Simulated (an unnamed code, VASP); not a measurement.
## Si4C3: VASP beside the unnamed code

```
Si C
1.0
     4.36293    0.00000    0.00000
     0.00000    4.36293    0.00000
     0.00000    0.00000    4.36293
Si C
4 3
Direct
  0.25082 0.74918 0.25082
  0.74918 0.25082 0.25082
  0.25082 0.25082 0.74918
  0.74918 0.74918 0.74918
  0.00000 0.00000 0.50000
  0.50000 0.00000 0.00000
  0.00000 0.50000 0.00000
```

Change from the starting cell: species swapped into the Sn3As4 type (P-43m, No. 215).

Alike in both runs: functional PBE; k mesh 4 × 4 × 4; occupations gaussian, width 0.2 eV; no spin polarisation.

The unnamed code relaxed the structure, and its values are those at the end. VASP's run is a single point on that final structure, the one shown.

|  | VASP | unnamed code |
| --- | --- | --- |
| version | VASP 6.6.1 | unnamed code |
| potentials or method | VASP PAW PBE potentials, release 64 (Si, C) | scalar-relativistic, plane waves, PAW |
| plane-wave cutoff (eV) | 520 | 420 |
| valence electrons in the cell | 28 | 28 |

The unnamed code gave:

```
gap on the k mesh at the Fermi level (eV) : none
pressure (GPa)                            : -0.2
rms of the force components (eV/Å)        : 0.001
```

Task: What did VASP give for the same quantities?

Result: gap on the k mesh at the Fermi level (eV): none; pressure (GPa): -0.2; rms of the force components (eV/Å): 0.006.

A gap of «none» marks a metal or a gap that the smearing closes. With one functional, cell and mesh, what is left measures potentials, basis and numerics.

The k mesh is coarse, so the values compare programs but aren't converged.

Run times:

|  | VASP | unnamed code |
| --- | --- | --- |
| wall time | not given | 19 s |
| run on | 1 core | 1 thread |
| processor | Intel Xeon Platinum 8259CL (Skylake/Cascade Lake) | Intel Xeon Platinum 8259CL (Skylake/Cascade Lake) |
| launch command | `mpirun -np 1 vasp_std > vasp.out` | `dft run input.yaml --threads 1 --pin off --max-ram 2560MiB --backend cpu --events-out ev --progress --plain --runs-dir out` |

Each run was timed once on a shared host, so it is rough. The unnamed code's time covers its whole relaxation, of 6 steps. The unnamed code was a development build.
